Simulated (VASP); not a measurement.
# HfH5 (P-62m) in VASP: further runs

Runs on HfH5. Level: PBE. Tasks: single point, relaxation of cell and atoms.

Everything below comes from runs of VASP 6.6.1. Logs are shortened: lines on timing, memory, paths and dates and some standing lists are left out, and cuts for length are marked.

### 1 The cell of the first run

The structure is hexagonal, space group P-62m (No. 189). The conventional cell has a = 4.474 Å, b = 4.474 Å, c = 4.112 Å, α = 90.00°, β = 90.00°, γ = 120.00°. Hf (site symmetry -62m) has 12 H at 2.50 to 2.58 Å within 3.3 Å. Within 3.4 Å of H (site symmetry -6) lie 9 H at 2.56 to 2.58 Å and 3 Hf at 2.58 Å. H (site symmetry m2m) has 10 H at 2.45 to 2.65 Å and 2 Hf at 2.50 Å within 3.2 Å.

The cell was generated, and may not be a known phase.

### 2 Single point, PBE

Contents of INCAR:

```
SYSTEM = HfH5
PREC = Accurate
ENCUT = 520
EDIFF = 1E-6
ISMEAR = 0
SIGMA = 0.1
LREAL = .FALSE.
LASPH = .TRUE.
NELM = 100
ALGO = Normal
ISIF = 2
LWAVE = .FALSE.
LCHARG = .TRUE.
GGA = PE
LELF = .TRUE.
LVHAR = .TRUE.
NBANDS = 16
```

Contents of KPOINTS:

```
Automatic mesh
0
G
  6 6 4
  0 0 0
```

Contents of POSCAR:

```
HfH5
1.0
    4.4742318200      0.0000000000      0.0000000000
   -2.2371159100      3.8747984200      0.0000000000
    0.0000000000      0.0000000000      4.1118605400
Hf H
1 5
Direct
    0.0000000000      0.0000000000      0.5000000000
    0.6666666700      0.3333333300      0.5000000000
    0.3165600000      0.0000000000      0.0000000000
    0.6834400000      0.6834400000      0.0000000000
    0.0000000000      0.3165600000      0.0000000000
    0.3333333300      0.6666666700      0.5000000000
```

Potentials or basis: VASP PAW PBE potentials, release 64 (Hf_pv, H).

Started as:

```bash
cat potpaw_PBE.64/Hf_pv/POTCAR potpaw_PBE.64/H/POTCAR > POTCAR
mpirun -np 1 vasp_std > vasp.out
```

OUTCAR:

```text
SYSTEM = HfH5
   PREC = Accurate
   ENCUT = 520
   EDIFF = 1E-6
   ISMEAR = 0
   LREAL = .FALSE.
   LASPH = .TRUE.
   NELM = 100
   ISIF = 2
   GGA = PE

 ion  position               nearest neighbor table
   1  0.000  0.000  0.500-
   2  0.667  0.333  0.500-
   3  0.317  0.000  0.000-
   4  0.683  0.683  0.000-
   5  0.000  0.317  0.000-
   6  0.333  0.667  0.500-

  LATTYP: Found a hexagonal cell.
 ALAT       =     4.4742318200
 C/A-ratio  =     0.9190092748

  Lattice vectors:

 A1 = (   4.4742318200,   0.0000000000,   0.0000000000)
 A2 = (  -2.2371159100,   3.8747984200,   0.0000000000)
 A3 = (   0.0000000000,   0.0000000000,   4.1118605400)

Analysis of symmetry for initial positions (statically):
=====================================================================
 Subroutine PRICEL returns:
 Original cell was already a primitive cell.

 Routine SETGRP: Setting up the symmetry group for a
 hexagonal supercell.

 Subroutine GETGRP returns: Found 12 space group operations
 (whereof 12 operations were pure point group operations)
 out of a pool of 24 trial point group operations.

The static configuration has the point symmetry D_3h.

Analysis of symmetry for dynamics (positions and initial velocities):
=====================================================================
 Subroutine PRICEL returns:
 Original cell was already a primitive cell.

 Routine SETGRP: Setting up the symmetry group for a
 hexagonal supercell.

 Subroutine GETGRP returns: Found 12 space group operations
 (whereof 12 operations were pure point group operations)
 out of a pool of 24 trial point group operations.

The dynamic configuration has the point symmetry D_3h.

 Subroutine INISYM returns: Found 12 space group operations
 (whereof 12 operations are pure point group operations),
 and found     1 'primitive' translations

----------------------------------------------------------------------------------------

                                     Primitive cell

  volume of cell :      71.2863
[... 90 lines left out ...]
   LASPH  =      T    aspherical Exc in radial PAW
   ENCUT  =  520.0 eV  38.22 Ry    6.18 a.u.   8.32  8.32  7.65*2*pi/ulx,y,z
   NELM   =    100;   NELMIN=  2; NELMDL= -5     # of ELM steps
   EDIFF  = 0.1E-05   stopping-criterion for ELM
   LREAL  =      F    real-space projection
   EDIFFG = 0.1E-04   stopping-criterion for IOM
   NSW    =      0    number of steps for IOM
   IBRION =     -1    ionic relax: 0-MD 1-quasi-New 2-CG
   NFREE  =      0    steps in history (QN), initial steepest desc. (CG)
   ISIF   =      2    stress and relaxation
   ISYM   =      2    0-nonsym 1-usesym 2-fastsym
   POTIM  = 0.5000    time-step for ionic-motion
   TEBEG  =    0.0;   TEEND  =   0.0 temperature during run
   PSTRESS=    0.0 pullay stress
   NELECT =      15.0000    total number of electrons
   NUPDOWN=      -1.0000    fix difference up-down
   EMIN   =  10.00;   EMAX   =-10.00  energy-range for DOS
   EFERMI =   0.00;   METHOD = LEGACY
   ISMEAR =     0;   SIGMA  =   0.10  broadening in eV -4-tet -1-fermi 0-gaus
   EFERMI_NEDOS =   21; number of points for ismear=-14 and -15
   IALGO  =     38    algorithm
   IMIX   =      4    mixing-type and parameters
     AMIX     =   0.40;   BMIX     =  1.00
     AMIX_MAG =   1.60;   BMIX_MAG =  1.00
  volume/ion in A,a.u.               =      11.88        80.18
  Fermi-wavevector in a.u.,A,eV,Ry     =   0.973726  1.840075 12.900249  0.948142
  Thomas-Fermi vector in A             =   2.104128
   LORBIT       =      0    0 simple, 1 ext, 2 COOP (PROOUT), +10 PAW based schemes
   GGA     = PE    functional components
   LHFCALC =     F    Hartree Fock is set to
   AEXX    =    0.0000 exact exchange contribution
   IVDW    =     0    specifies the selected vdW correction
   LEPSILON=     F    determine dielectric tensor
   LRPA    =     F    only Hartree local field effects (RPA)
 non-spin polarized calculation
 Gauss-broadening in eV      SIGMA  =   0.10
  energy-cutoff  :      520.00
  volume of cell :       71.29
 maximum number of plane-waves:      1939
 NGX is ok and might be reduce to    36

 number of electron      14.9999999 magnetization

 Free energy of the ion-electron system (eV)
  ---------------------------------------------------
  ext. energy  EPLUGINS =         0.00000000
  ---------------------------------------------------
  free energy    TOTEN  =       -22.19089950 eV

  energy without entropy =      -22.18573742  energy(sigma->0) =      -22.18831846

 E-fermi :  -0.7690     XC(G=0):  -8.4920

 val. band max:       -0.8829732381   @ k =   0.0000   0.0000   0.0000
 cond. band min:      -0.7342806624   @ k =   0.3333   0.0000   0.0000
 fundamental gap:      0.1486925757
 Fermi energy:        -0.7689681128

 k-point     1 :       0.0000    0.0000    0.0000
  band No.  band energies     occupation
      1     -32.8120      2.00000
      2     -32.8120      2.00000
      3     -32.6214      2.00000
      4      -7.2814      2.00000
      5      -3.0640      2.00000
      6      -0.8830      1.89310
[... 376 lines left out ...]
      3     -32.6422      2.00000
      4      -3.2350      2.00000
      5      -3.2350      2.00000
      6      -2.8672      2.00000
[... 8 lines left out ...]
     15       9.0122      0.00000
     16       9.0122      0.00000

------------------------ aborting loop because EDIFF is reached ----------------------------------------

  FORCE on cell =-STRESS in cart. coord.  units (eV):
  Direction    XX          YY          ZZ          XY          YZ          ZX
  --------------------------------------------------------------------------------------
  -------------------------------------------------------------------------------------
  Total       -9.5847111     -9.5847111    -14.8477362      0.0000000      0.0000000      0.0000000
  in kB     -215.4188175   -215.4188177   -333.7066435      0.0000000      0.0000000      0.0000000
  external PRESSURE =    -254.8480929 kB  Pullay stress =       0.0000000 kB

 VOLUME and BASIS-vectors are now :
 -----------------------------------------------------------------------------
  energy-cutoff  :      520.00
  volume of cell :       71.29
      direct lattice vectors                 reciprocal lattice vectors
     4.474231820  0.000000000  0.000000000     0.223502054  0.129038971  0.000000000
    -2.237115910  3.874798420  0.000000000     0.000000000  0.258077942  0.000000000
     0.000000000  0.000000000  4.111860540     0.000000000  0.000000000  0.243198910

 POSITION                                       TOTAL-FORCE (eV/Angst)
 -----------------------------------------------------------------------------------
      0.00000      0.00000      2.05593        -0.000000     -0.000000     -0.000000
      2.23712      1.29160      2.05593        -0.000000     -0.000000     -0.000000
      1.41636      0.00000      0.00000        -1.018231     -0.000000     -0.000000
      1.52893      2.64819      0.00000         0.509116      0.881814      0.000000
     -0.70818      1.22661      0.00000         0.509116     -0.881814     -0.000000
     -0.00000      2.58320      2.05593        -0.000000      0.000000     -0.000000
 -----------------------------------------------------------------------------------
    total drift:                                0.000000      0.000000     -0.000000

  FREE ENERGIE OF THE ION-ELECTRON SYSTEM (eV)
  ---------------------------------------------------
  free  energy   TOTEN  =       -22.1908995018 eV

  energy  without entropy=      -22.1857374171  energy(sigma->0) =      -22.18831846
```

stdout:

```text
POSCAR found type information on POSCAR HfH
 POSCAR found :  2 types and       6 ions
 scaLAPACK will be used
 LDA part: xc-table for (Slater+PW92), standard interpolation
 POSCAR, INCAR and KPOINTS ok, starting setup
 FFT: planning ... GRIDC
 FFT: planning ... GRID_SOFT
 FFT: planning ... GRID
 WAVECAR not read
 entering main loop
```

Wall time 16 s (1 thread of Intel Xeon 6975P-C (Granite Rapids), shared host); peak memory 0.2 GiB.

Results:

* Free energy: -22.1909 eV
* Pressure: -25.5 GPa
* Largest force: 1.018 eV/Å
* Band gap on the k mesh: zero (an odd number of electrons rules out a gap without spin polarisation)

Forces in eV/Å, atoms in the order of the input:
```
Hf   0.000  0.000  0.000
H    0.000  0.000  0.000
H   -1.018  0.000  0.000
H    0.509  0.882  0.000
H    0.509 -0.882  0.000
H    0.000  0.000  0.000
```

Caveat: the k points lie up to 0.38 Å⁻¹ apart, too coarse for converged energies and pressures of a metal; spin-orbit coupling is left out, which moves the levels of the heavy elements; an odd number of electrons without spin polarisation forces a metal; a magnetic or distorted state may lie lower.

### 3 Relaxation of cell and atoms, PBE

This run uses another cell than the first one, of 6.35 Å³/atom.

Contents of INCAR:

```
  PREC = Accurate
  ENCUT = 600
  EDIFF = 1E-6
  ISMEAR = 0
  SIGMA = 0.1
  LREAL = F
  LASPH = T
  NELM = 100
  ALGO = Normal
  ISIF = 3
  LWAVE = F
  LCHARG = F
  GGA = PE
  IBRION = 2
  NSW = 90
  EDIFFG = -0.04
```

Contents of KPOINTS:

```
regular mesh
0
Gamma
  6 6 6
```

Contents of POSCAR:

```
HfH5
1.0
    3.6787170375      0.0000000000      0.0000000000
   -1.8393585188      3.1858624078      0.0000000000
    0.0000000000      0.0000000000      3.2495281194
Hf H
1 5
Direct
    0.0000000000      0.0000000000      0.5000000000
    0.6666666667      0.3333333333      0.5000000000
    0.3079411329      0.0000000000      0.0000000000
    0.6920588671      0.6920588671      0.0000000000
    0.0000000000      0.3079411329      0.0000000000
    0.3333333333      0.6666666667      0.5000000000
```

Potentials or basis: VASP PAW PBE potentials, release 64 (Hf_pv, H).

Started as:

```bash
cat potpaw_PBE.64/Hf_pv/POTCAR potpaw_PBE.64/H/POTCAR > POTCAR
mpirun -np 1 vasp_std > vasp.out
```

Wall time 12 s (1 thread of Intel Xeon 6975P-C (Granite Rapids), shared host); peak memory 0.17 GiB.

Results (log left out):

```yaml
Free_energy: -26.6075 eV
Relaxed_volume: 6.34 Å³/atom
Relaxed_cell: a = 3.669 Å, b = 3.669 Å, c = 3.264 Å, α = 90.00°, β = 90.00°, γ = 120.00°
Space_group_after_relaxing_to_0.1_Å: P-62m (No. 189)
Energy_gained_by_relaxing: 0.5 meV/atom
Ionic_steps: 2
Pressure_after_relaxing: -0.4 GPa
Largest_force_after_relaxing: 0.020 eV/Å
Band_gap_on_the_k_mesh: zero (an odd number of electrons rules out a gap without spin polarisation)
```

Forces in eV/Å, atoms in the order of the input:
```
Hf   0.000  0.000  0.000
H    0.000  0.000  0.000
H    0.020  0.000  0.000
H   -0.010 -0.017  0.000
H   -0.010  0.017  0.000
H    0.000  0.000  0.000
```

Stress tensor (GPa, compression positive):
```
-0.93  0.00  0.00
 0.00 -0.93  0.00
 0.00  0.00  0.65
```

Step by step:
```csv
step,energy change (eV),largest force (eV/Å),pressure (GPa),volume (Å³)
1,0.0000,0.0512,-0.14,38.08
2,-0.0031,0.0195,-0.40,38.05
```

Final structure:
```yaml
crystal:
  lattice:
    - [3.66935, 0.00000, 0.00000]
    - [-1.83467, 3.17775, 0.00000]
    - [0.00000, 0.00000, 3.26354]
  atoms:
    - { symbol: Hf, position: [0.00000, 0.00000, 0.50000] }
    - { symbol: H, position: [0.66667, 0.33333, 0.50000] }
    - { symbol: H, position: [0.30861, 0.00000, 0.00000] }
    - { symbol: H, position: [0.69139, 0.69139, 0.00000] }
    - { symbol: H, position: [0.00000, 0.30861, 0.00000] }
    - { symbol: H, position: [0.33333, 0.66667, 0.50000] }
```

Levels at points of the mesh, in eV from the Fermi level:
```
           k point  band 4  band 5  band 6  band 7  band 8  band 9  band 10  band 11
(0.00, 0.00, 0.00)  -10.10   -3.97   -0.42   -0.42    0.55    4.17     4.17     4.78
(0.50, 0.00, 0.00)   -6.95   -5.85   -3.88    0.95    1.87    2.84     4.39     4.62
(0.00, 0.00, 0.50)   -7.12   -5.80   -1.09   -1.09    1.16    1.79     1.79     6.89
(0.50, 0.00, 0.50)   -5.04   -4.24   -3.29   -2.96   -1.97    4.79     5.21     6.20
```

Caveat: spin-orbit coupling is left out, which moves the levels of the heavy elements; an odd number of electrons without spin polarisation forces a metal; a magnetic or distorted state may lie lower.

### 4 Relaxation of cell and atoms, PBE

Contents of INCAR:

```
PREC     = Accurate       # precision mode
ENCUT    = 600            # plane-wave cutoff, eV
EDIFF    = 1E-6           # SCF threshold, eV
ISMEAR   = 0              # smearing method
SIGMA    = 0.1            # smearing width, eV
LREAL    = False          # projectors in reciprocal space
LASPH    = True           # aspherical terms in the spheres
NELM     = 80             # most SCF steps
ALGO     = Normal         # electronic algorithm
ISIF     = 3              # what is computed and relaxed
LWAVE    = False          # write WAVECAR
LCHARG   = False          # write CHGCAR
GGA      = PE             # functional
IBRION   = 2              # ionic algorithm
NSW      = 90             # ionic steps
EDIFFG   = -0.04          # ionic threshold
```

Contents of KPOINTS:

```
Automatic mesh
0
Gamma
  6 6 4
```

Contents of POSCAR:

```
HfH5
1.0
    4.4742318200      0.0000000000      0.0000000000
   -2.2371159100      3.8747984200      0.0000000000
    0.0000000000      0.0000000000      4.1118605400
Hf H
1 5
Direct
    0.0000000000      0.0000000000      0.5000000000
    0.6666666700      0.3333333300      0.5000000000
    0.3165600000      0.0000000000      0.0000000000
    0.6834400000      0.6834400000      0.0000000000
    0.0000000000      0.3165600000      0.0000000000
    0.3333333300      0.6666666700      0.5000000000
```

Started as:

```bash
cat potpaw_PBE.64/Hf_pv/POTCAR potpaw_PBE.64/H/POTCAR > POTCAR
mpirun -np 1 vasp_std > vasp.out
```

Wall time 82 s (1 thread of Intel Xeon 6975P-C (Granite Rapids), shared host); peak memory 0.23 GiB.

The run converged. Its results:

```
Free energy                           : -26.7162 eV
Relaxed volume                        : 6.36 Å³/atom
Relaxed cell                          : a = 3.679 Å, b = 3.679 Å, c = 3.256 Å, α = 90.00°, β = 90.00°, γ = 120.00°
Space group after relaxing (to 0.1 Å) : P-62m (No. 189)
Energy gained by relaxing             : 754.1 meV/atom
Ionic steps                           : 11
Pressure after relaxing               : -0.5 GPa
Largest force after relaxing          : 0.039 eV/Å
Band gap on the k mesh                : zero (an odd number of electrons rules out a gap without spin polarisation)
```

Forces on the atoms (eV/Å):
```
Hf   0.000  0.000  0.000
H    0.000  0.000  0.000
H    0.039  0.000  0.000
H   -0.019 -0.034  0.000
H   -0.019  0.034  0.000
H    0.000  0.000  0.000
```

Stress tensor (GPa, compression positive):
```
-0.35  0.00  0.00
 0.00 -0.35  0.00
 0.00  0.00 -0.69
```

The path:
| step | energy change (eV) | largest force (eV/Å) | pressure (GPa) | volume (Å³) |
| --- | --- | --- | --- | --- |
| 1 | 0.0000 | 1.0186 | -25.41 | 71.29 |
| 2 | -3.0708 | 0.6934 | -23.20 | 53.52 |
| 3 | -4.3128 | 0.0758 | -10.38 | 43.19 |
| 4 | -4.3842 | 0.4066 | 2.46 | 38.86 |
| 5 | -4.4090 | 0.2258 | -2.54 | 40.28 |
| 6 | -4.4064 | 0.2873 | -0.85 | 39.77 |
| 7 | -4.4977 | 0.2072 | -0.03 | 38.69 |
| 8 | -4.5186 | 0.1525 | 1.08 | 37.89 |
| 9 | -4.5226 | 0.0755 | -0.44 | 38.22 |
| 10 | -4.5228 | 0.0578 | -0.76 | 38.30 |
| 11 | -4.5246 | 0.0389 | -0.46 | 38.17 |

Final structure:
```
Hf H
1.0
     3.67891    0.00000    0.00000
    -1.83946    3.18603    0.00000
     0.00000    0.00000    3.25631
Hf H
1 5
Direct
  0.00000 0.00000 0.50000
  0.66667 0.33333 0.50000
  0.30535 0.00000 0.00000
  0.69465 0.69465 0.00000
  0.00000 0.30535 0.00000
  0.33333 0.66667 0.50000
```

Levels at points of the mesh, in eV from the Fermi level:
```tsv
k point	band 6	band 7	band 8	band 9	band 10	band 11
(0.00, 0.00, 0.00)	-0.48	-0.48	0.47	4.07	4.07	4.73
(0.50, 0.00, 0.00)	-3.97	0.88	1.83	2.83	4.35	4.54
(0.00, 0.00, 0.50)	-1.21	-1.21	1.09	1.75	1.75	6.89
(0.50, 0.00, 0.50)	-3.34	-3.02	-2.07	4.72	5.13	6.16
```

Caveat: the k points lie up to 0.48 Å⁻¹ apart in the final cell, too coarse for converged energies and pressures of a metal; the volume moved by over 15 % at a fixed basis, so the end points are rough; spin-orbit coupling is left out, which moves the levels of the heavy elements; an odd number of electrons without spin polarisation forces a metal; a magnetic or distorted state may lie lower.

### 5 Overview

```csv
task,cell,k mesh,cutoff (eV),gap on the mesh (eV),pressure (GPa),relaxed volume (Å³/atom),largest force (eV/Å)
single point,"a = 4.474, b = 4.474, c = 4.112 Å, angles 90.0, 90.0, 120.0°, 6 atoms, atomic positions A",6 × 6 × 4,520,none,-25.5,-,1.02
relaxation of cell and atoms,"relaxed from a = 3.679, b = 3.679, c = 3.250 Å, angles 90.0, 90.0, 120.0°, 6 atoms, atomic positions B",6 × 6 × 6,600,none,-0.4,6.34,0.02
relaxation of cell and atoms,"relaxed from a = 4.474, b = 4.474, c = 4.112 Å, angles 90.0, 90.0, 120.0°, 6 atoms, atomic positions A",6 × 6 × 4,600,none,-0.5,6.36,0.04
```

Alike in all rows: level PBE; potentials or basis VASP PAW PBE potentials, release 64 (Hf_pv, H); no spin polarisation; smearing gaussian 0.1 eV.

Caveats: some runs use coarse meshes; spin-orbit coupling is left out, which moves the levels of the heavy elements; an odd number of electrons without spin polarisation forces a metal; a magnetic or distorted state may lie lower; the volume moved by over 15 % at a fixed basis, so the end points are rough (at least some runs).

Total energies depend on the potentials used, so only differences within one code and one set of settings carry meaning.

The gap in the log of VASP goes by the Fermi energy; the results here count the filled bands.